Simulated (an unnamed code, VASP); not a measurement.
# One calculation of GaH, two programs

Contents of INCAR:

```
  ALGO = Normal
  EDIFF = 1E-7
  ENCUT = 520
  GGA = PE
  ISIF = 2
  ISMEAR = 0
  LASPH = True
  LCHARG = False
  LREAL = False
  LWAVE = False
  NBANDS = 22
  NELM = 80
  PREC = Accurate
  SIGMA = 0.2
```

File KPOINTS:

```
k-points
0
Gamma
  8 6 4
```

File POSCAR:

```
GaH
1.0
   -2.7853381802      0.0000000000      0.0000000000
    0.0000000000      0.0000000000     -3.5381758809
    0.0000000000     -4.8243472444      0.0000000000
Ga H
2 2
Direct
    1.0000000000      0.0000000000      1.0000000000
    0.5000000000      1.0000000000      0.5000000000
    0.5000000000      0.5000000000      0.5000000000
    1.0000000000      0.5000000000      1.0000000000
```

Input for the unnamed code:

```yaml
crystal:
  lattice:
    - [-2.7853381802, 0.0, 0.0]
    - [0.0, 0.0, -3.5381758809]
    - [0.0, -4.8243472444, 0.0]
  atoms:
    - { symbol: Ga, position: [1.0, 0.0, 1.0] }
    - { symbol: Ga, position: [0.5, 1.0, 0.5] }
    - { symbol: H, position: [0.5, 0.5, 0.5] }
    - { symbol: H, position: [1.0, 0.5, 1.0] }
basis:
  ecutwfc: 420
kpoints:
  mp_grid: { grid: [8, 6, 4] }
hamiltonian:
  xc: pbe
scf:
  occupations: { method: gaussian, width: 0.2 }
  lower_state_search: "off"
output:
  forces: true
  stress: true
  eigenvalues: true
```

Alike in both runs: task single point; functional PBE; k mesh 8 × 6 × 4; occupations gaussian, width 0.2 eV; no spin polarisation.

|  | VASP | unnamed code |
| --- | --- | --- |
| version | VASP 6.6.1 | unnamed code |
| potentials or method | VASP PAW PBE potentials, release 64 (Ga_d, H) | scalar-relativistic, plane waves, PAW |
| plane-wave cutoff (eV) | 520 | 420 |
| valence electrons in the cell | 28 | 28 |

|  | VASP | unnamed code | unnamed code less VASP |
| --- | --- | --- | --- |
| gap on the k mesh at the Fermi level (eV) | none | none | - |
| pressure (GPa) | -0.1 | -0.1 | -0.03 |
| traceless stress, the component that is largest in VASP (GPa) | 0.58 | 0.58 | +0.009 |

A gap of «none» marks a metal or a gap that the smearing closes. The functional is the same, so the differences come from potentials, cutoffs and numerics.

Time and hardware:

|  | unnamed code | VASP |
| --- | --- | --- |
| wall time | 2.8 s | not given |
| run on | 1 thread | 1 core |
| processor | Arm Neoverse V1 | Intel Xeon 8259CL |
| launch command | `dft run input.yaml --threads 1 --pin off --max-ram 2560MiB --backend cpu --events-out ev --progress --plain --runs-dir out` | `mpirun -np 1 vasp_std > vasp.out` |

Each time is that of a single run on a host shared with other jobs, which can slow it. A time includes anything else that the run computed. The unnamed code was a development build.
